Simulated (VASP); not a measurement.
# Ni (Pm-3m) in VASP: further runs, part 2 of 3

VASP 6.6.1. Earlier steps stand in the parts before.

## 3. Electric field gradients, PBEsol, collinear spin, ferromagnetic start

Input file INCAR:

```
SYSTEM = Ni
PREC = Accurate
ENCUT = 520
EDIFF = 1E-8
ISMEAR = -1
SIGMA = 0.05
LREAL = .False.
LASPH = .True.
NELM = 150
ALGO = Normal
ISIF = 2
LWAVE = .False.
LCHARG = .False.
ISPIN = 2
MAGMOM = 1.5
LORBIT = 11
LMAXMIX = 4
GGA = PS
LEFG = .True.
NBANDS = 15
```

Input file KPOINTS:

```
Automatic mesh
0
Gamma
  16 16 16
  0 0 0
```

Input file POSCAR:

```
Ni
1.0
    2.3292659376      0.0000000000      0.0000000000
    0.0000000000      2.3292659376      0.0000000000
    0.0000000000      0.0000000000      2.3292659376
Ni
1
Direct
    0.0000000000      0.0000000000      0.0000000000
```

Potentials or basis: VASP PAW PBE potentials, release 64 (Ni).

Started as:

```console
$ cat potpaw_PBE.64/Ni/POTCAR > POTCAR
$ mpirun -np 1 vasp_std > vasp.out
```

OUTCAR:

```text
SYSTEM = Ni
   PREC = Accurate
   ENCUT = 520
   EDIFF = 1E-8
   ISMEAR = -1
   LREAL = .False.
   LASPH = .True.
   NELM = 150
   ISIF = 2
   ISPIN = 2
   LORBIT = 11
   GGA = PS

 ion  position               nearest neighbor table
   1  0.000  0.000  0.000-

  LATTYP: Found a simple cubic cell.
 ALAT       =     2.3292659376

  Lattice vectors:

 A1 = (   2.3292659376,   0.0000000000,   0.0000000000)
 A2 = (   0.0000000000,   2.3292659376,   0.0000000000)
 A3 = (   0.0000000000,   0.0000000000,   2.3292659376)

Analysis of symmetry for initial positions (statically):
=====================================================================
 Subroutine PRICEL returns:
 Original cell was already a primitive cell.

 Routine SETGRP: Setting up the symmetry group for a
 simple cubic supercell.

 Subroutine GETGRP returns: Found 48 space group operations
 (whereof 48 operations were pure point group operations)
 out of a pool of 48 trial point group operations.

The static configuration has the point symmetry O_h .

Analysis of symmetry for dynamics (positions and initial velocities):
=====================================================================
 Subroutine PRICEL returns:
 Original cell was already a primitive cell.

 Routine SETGRP: Setting up the symmetry group for a
 simple cubic supercell.

 Subroutine GETGRP returns: Found 48 space group operations
 (whereof 48 operations were pure point group operations)
 out of a pool of 48 trial point group operations.

The dynamic configuration has the point symmetry O_h .

Analysis of structural, dynamic, and magnetic symmetry:
=====================================================================
 Subroutine PRICEL returns:
 Original cell was already a primitive cell.

 Routine SETGRP: Setting up the symmetry group for a
 simple cubic supercell.

 Subroutine GETGRP returns: Found 48 space group operations
 (whereof 48 operations were pure point group operations)
 out of a pool of 48 trial point group operations.

The overall configuration has the point symmetry O_h .

 Subroutine INISYM returns: Found 48 space group operations
 (whereof 48 operations are pure point group operations),
 and found     1 'primitive' translations

----------------------------------------------------------------------------------------

                                     Primitive cell

  volume of cell :      12.6374

  direct lattice vectors                    reciprocal lattice vectors
     2.329265938  0.000000000  0.000000000     0.429319806  0.000000000  0.000000000
     0.000000000  2.329265938  0.000000000     0.000000000  0.429319806  0.000000000
     0.000000000  0.000000000  2.329265938     0.000000000  0.000000000  0.429319806

  length of vectors
     2.329265938  2.329265938  2.329265938     0.429319806  0.429319806  0.429319806

  position of ions in fractional coordinates (direct lattice)
     0.000000000  0.000000000  0.000000000

  ion indices of the primitive-cell ions
   primitive index   ion index
                 1           1

[... 114 lines left out ...]
  ---------------------------------------------------
  free energy    TOTEN  =        -5.36867320 eV

  energy without entropy =       -5.35280708  energy(sigma->0) =       -5.36074014

 E-fermi :   7.2430     XC(G=0): -12.4794

 val. band max:        7.2385242617   @ k =   0.3125   0.1875   0.0625
 cond. band min:       7.2530706311   @ k =   0.4375   0.4375   0.0000
 fundamental gap:      0.0145463694
 Fermi energy:         7.2429782772

 spin component 1

 k-point     1 :       0.0000    0.0000    0.0000
  band No.  band energies     occupation
      1      -0.7725      1.00000
      2       3.6391      1.00000
      3       3.6391      1.00000
      4       6.8665      0.99946
      5       6.8665      0.99946
      6       6.8665      0.99946
      7      26.5694      0.00000
      8      26.5694      0.00000
      9      26.5694      0.00000
     10      30.3530      0.00000
     11      30.3530      0.00000
     12      34.5535      0.00000
     13      48.7391      0.00000
     14      48.7391      0.00000
[... 403 lines left out ...]
      4       5.8730      1.00000
      5       6.8158      0.99981
      6       7.5127      0.00452
      7      10.8564      0.00000
      8      28.5585      0.00000
      9      29.8539      0.00000
     10      33.1841      0.00000
     11      34.5543      0.00000
     12      36.6051      0.00000
     13      38.8814      0.00000
     14      41.3218      0.00000
     15      45.8784      0.00000

 [... further k-points ...]

 spin component 2

 k-point     1 :       0.0000    0.0000    0.0000
  band No.  band energies     occupation
      1      -0.7365      1.00000
      2       4.0964      1.00000
      3       4.0964      1.00000
      4       7.5295      0.00323
      5       7.5295      0.00323
      6       7.5295      0.00323
      7      26.6477      0.00000
      8      26.6477      0.00000
      9      26.6477      0.00000
     10      30.4664      0.00000
     11      30.4664      0.00000
     12      34.5848      0.00000
     13      48.7753      0.00000
     14      48.7753      0.00000
[... 403 lines left out ...]
      4       6.4924      1.00000
      5       7.4765      0.00928
      6       7.7578      0.00003
      7      11.2207      0.00000
      8      28.5924      0.00000
      9      30.0079      0.00000
     10      33.1674      0.00000
     11      34.6995      0.00000
     12      36.6739      0.00000
     13      39.0049      0.00000
     14      41.3475      0.00000
     15      46.0058      0.00000

 [... further k-points ...]

------------------------ aborting loop because EDIFF is reached ----------------------------------------

  FORCE on cell =-STRESS in cart. coord.  units (eV):
  Direction    XX          YY          ZZ          XY          YZ          ZX
  --------------------------------------------------------------------------------------
  -------------------------------------------------------------------------------------
  Total       -0.6048757     -0.6048757     -0.6048757      0.0000000      0.0000000      0.0000000
  in kB      -76.6866064    -76.6866064    -76.6866064      0.0000000      0.0000000      0.0000000
  external PRESSURE =     -76.6866064 kB  Pullay stress =       0.0000000 kB

 VOLUME and BASIS-vectors are now :
 -----------------------------------------------------------------------------
  energy-cutoff  :      520.00
  volume of cell :       12.64
      direct lattice vectors                 reciprocal lattice vectors
     2.329265938  0.000000000  0.000000000     0.429319806  0.000000000  0.000000000
     0.000000000  2.329265938  0.000000000     0.000000000  0.429319806  0.000000000
     0.000000000  0.000000000  2.329265938     0.000000000  0.000000000  0.429319806

 POSITION                                       TOTAL-FORCE (eV/Angst)
 -----------------------------------------------------------------------------------
      0.00000      0.00000      0.00000         0.000000      0.000000      0.000000
 -----------------------------------------------------------------------------------
    total drift:                                0.000000      0.000000      0.000000

  FREE ENERGIE OF THE ION-ELECTRON SYSTEM (eV)
  ---------------------------------------------------
  free  energy   TOTEN  =        -5.3686731960 eV

  energy  without entropy=       -5.3528070808  energy(sigma->0) =       -5.36074014

 Electric field gradients (V/A^2)
---------------------------------------------------------------------
 ion       V_xx      V_yy      V_zz      V_xy      V_xz      V_yz
---------------------------------------------------------------------
   1      -0.000    -0.000    -0.000     0.000    -0.000     0.000
---------------------------------------------------------------------

 Electric field gradients after diagonalization (V/A^2)
 (convention: |V_zz| > |V_xx| > |V_yy|)
----------------------------------------------------------------------
 ion       V_xx      V_yy      V_zz     asymmetry (V_yy - V_xx)/ V_zz
----------------------------------------------------------------------
   1      -0.000    -0.000    -0.000      -0.020
----------------------------------------------------------------------

           NMR quadrupolar parameters

 Cq : quadrupolar parameter    Cq=e*Q*V_zz/h
 eta: asymmetry parameters     (V_yy - V_xx)/ V_zz
 Q  : nuclear electric quadrupole moment in mb (millibarn)
----------------------------------------------------------------------
 ion       Cq(MHz)       eta       Q (mb)
----------------------------------------------------------------------
   1      -0.000      -0.020       1.000
----------------------------------------------------------------------

 total charge

# of ion       s       p       d       tot
------------------------------------------
    1        0.511   0.389   8.346   9.246

 magnetization (x)

# of ion       s       p       d       tot
------------------------------------------
    1       -0.000  -0.001   0.562   0.561
```

OSZICAR:

```text
N       E                     dE             d eps       ncg     rms          rms(c)
DAV:   1     0.330212349869E+02    0.33021E+02   -0.42207E+03 10401   0.824E+02
DAV:   2    -0.473658523017E+01   -0.37758E+02   -0.34923E+02 11517   0.156E+02
DAV:   3    -0.627279634804E+01   -0.15362E+01   -0.15193E+01 11734   0.312E+01
DAV:   4    -0.628491675529E+01   -0.12120E-01   -0.12118E-01 12292   0.260E+00
DAV:   5    -0.628513782219E+01   -0.22107E-03   -0.22107E-03 12002   0.313E-01    0.936E+00
DAV:   6    -0.584038528359E+01    0.44475E+00   -0.13517E+01 14065   0.417E+01    0.719E+00
DAV:   7    -0.537822004326E+01    0.46217E+00   -0.29079E+00 13795   0.175E+01    0.175E+00
DAV:   8    -0.537160176747E+01    0.66183E-02   -0.15719E-02 12070   0.904E-01    0.911E-01
DAV:   9    -0.536935025926E+01    0.22515E-02   -0.23217E-03 14846   0.293E-01    0.290E-01
DAV:  10    -0.536863267859E+01    0.71758E-03   -0.12388E-03 14969   0.213E-01    0.111E-01
DAV:  11    -0.536866964928E+01   -0.36971E-04   -0.57843E-05 11603   0.715E-02    0.449E-02
DAV:  12    -0.536867306627E+01   -0.34170E-05   -0.14504E-05 13274   0.372E-02    0.917E-03
DAV:  13    -0.536867308335E+01   -0.17078E-07   -0.31917E-07 12597   0.438E-03    0.376E-03
DAV:  14    -0.536867316104E+01   -0.77699E-07   -0.15314E-07 14577   0.214E-03    0.314E-03
DAV:  15    -0.536867321679E+01   -0.55748E-07   -0.35600E-08 10981   0.192E-03    0.444E-04
DAV:  16    -0.536867320289E+01    0.13905E-07   -0.99285E-10  6413   0.265E-04    0.277E-04
DAV:  17    -0.536867319603E+01    0.68615E-08   -0.24284E-10  5776   0.102E-04
   1 F= -.53686732E+01 E0= -.53607401E+01  d E =-.158661E-01  mag=     0.5572
```

It took 67 s on 1 thread of Intel Xeon 8259CL, shared host; peak memory 0.16 GiB.

Results:

```
Free energy                                           : -5.3687 eV
Pressure                                              : -7.7 GPa
Net moment                                            : 0.56 μB per cell
Site moments                                          : Ni +0.56 μB
Largest electric field gradient by atom               : zero within the noise of the run
Valence electrons inside the program's atomic spheres : Ni 9.25
```

Caveat: the cell stands under tension; the PAW data sets were made with another functional, which shifts forces and pressure a little.

(Part 2 of 3 ends here.)
